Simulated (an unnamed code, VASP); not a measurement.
# Two plane-wave programs on Tl

```
CELL_PARAMETERS angstrom
3.50836 0.00000 0.00000
-1.75418 3.03833 0.00000
0.00000 0.00000 11.39994
ATOMIC_POSITIONS crystal
Tl 0.00000 0.00000 0.00000
Tl 0.00000 0.00000 0.50000
Tl 0.33333 0.66667 0.25000
Tl 0.66667 0.33333 0.75000
```

Alike in both runs: task single point; functional LDA; k mesh 12 × 12 × 4; occupations fermi-dirac, width 0.1 eV; no spin polarisation.

|  | VASP | unnamed code |
| --- | --- | --- |
| version | VASP 6.6.1 | unnamed code |
| potentials or method | VASP PAW LDA potentials, release 64 (Tl_d) | plane waves (420 eV) with PAW, scalar-relativistic |
| plane-wave cutoff (eV) | 520 | 420 |
| valence electrons in the cell | 52 | 52 |

```csv
,VASP,unnamed code,unnamed code less VASP
pressure (GPa),-3.5,-3.6,-0.05
"traceless stress, the component that is largest in VASP (GPa)",-0.05,-0.06,-0.004
```

The unnamed code warns that its potentials were made for another functional, while VASP's fit it. LDA's correlation is that of Perdew and Zunger in VASP and of Perdew and Wang (1992) in the unnamed code.

Spin-orbit coupling is off throughout.
